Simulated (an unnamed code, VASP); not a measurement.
Two plane-wave programs on As

```
CELL_PARAMETERS angstrom
-2.90484 2.90484 2.90484
2.90484 -2.90484 2.90484
2.90484 2.90484 -2.90484
ATOMIC_POSITIONS crystal
As 0.07295 0.07295 0.07295
As 0.50000 0.00000 0.42705
As 0.00000 0.42705 0.50000
As 0.42705 0.50000 0.00000
```

Alike in both runs: functional PBE; k mesh 8 × 8 × 8; occupations gaussian, width 0.02 eV; no spin polarisation.

The unnamed code relaxed the structure, and its values are those at the end. VASP's run is a single point on that final structure, the one shown.

```csv
,VASP,unnamed code
version,VASP 6.6.1,unnamed code
potentials or method,"VASP PAW PBE potentials, release 64 (As)","scalar-relativistic, plane waves, PAW"
plane-wave cutoff (eV),520,420
valence electrons in the cell,20,60
```

|  | VASP | unnamed code | unnamed code less VASP |
| --- | --- | --- | --- |
| gap on the k mesh at the Fermi level (eV) | 0.81 | 0.82 | +0.007 |
| least direct gap on the mesh (eV) | 1.38 | 1.39 | +0.009 |
| pressure (GPa) | 0.2 | 0.0 | -0.24 |
| rms of the force components (eV/Å) | 0.028 | 0.000 | -0.0276 |

VASP's potentials hold 20 valence electrons a cell and the unnamed code's 60, so a difference there can come from the potentials and not from the codes.

How long it took:

- unnamed code: 81 s of wall time on 1 thread of an Intel Xeon at 2.5 GHz (Skylake/Cascade Lake), started by `dft run input.yaml --threads 1 --pin off --max-ram 2560MiB --backend cpu --events-out ev --progress --plain --runs-dir out`.

Each run was timed once on a shared host, so it is rough. The unnamed code's time covers its whole relaxation, of 4 steps. The unnamed code was a development build.
